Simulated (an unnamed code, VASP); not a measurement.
**Two plane-wave programs on InGa2N3**

```
In Ga N
1.0
     5.01024   -2.89018    0.00000
     5.01024    2.89018    0.00000
     0.00000    0.00000    5.39859
In Ga N
2 4 6
Direct
  0.32539 0.67461 0.98985
  0.67461 0.32539 0.48985
  0.00702 0.33380 0.99259
  0.66620 0.99298 0.99259
  0.99298 0.66620 0.49259
  0.33380 0.00702 0.49259
  0.02635 0.33371 0.35903
  0.66629 0.97365 0.35903
  0.97365 0.66629 0.85903
  0.33371 0.02635 0.85903
  0.30781 0.69219 0.39492
  0.69219 0.30781 0.89492
```

Alike in both runs: task electric field gradients; functional PBE; k mesh 6 × 6 × 6; no spin polarisation.

|  | VASP | unnamed code |
| --- | --- | --- |
| version | VASP 6.6.1 | unnamed code |
| potentials or method | VASP PAW PBE potentials, release 64 (In_d, Ga_d, N) | scalar-relativistic, plane waves, PAW |
| plane-wave cutoff (eV) | 520 | 420 |
| occupations | gaussian, width 0.01 eV | fixed |
| valence electrons in the cell | 108 | 108 |

```csv
,VASP,unnamed code,unnamed code less VASP
gap on the k mesh at the Fermi level (eV),0.88,0.87,-0.001
least direct gap on the mesh (eV),0.88,0.87,-0.001
pressure (GPa),0.1,0.0,-0.15
rms of the force components (eV/Å),0.005,0.000,-0.0048
size of Vzz on the site where it differs most (V/Å²),20.8,21.2,+0.48
```

Atom by atom the forces differ by 0.005 eV/Å (rms over components).

Run times:

- unnamed code: 41 s of wall time on 4 threads of an Intel Xeon at 2.7 GHz, started by `dft run input.yaml --threads 4 --pin off --max-ram 12288MiB --backend cpu --events-out ev --progress --plain --runs-dir out`.

Each time is that of a single run on a host shared with other jobs, which can slow it. A run may also have computed things that aren't shown. The unnamed code was a development build. These times show the scale of the cost.
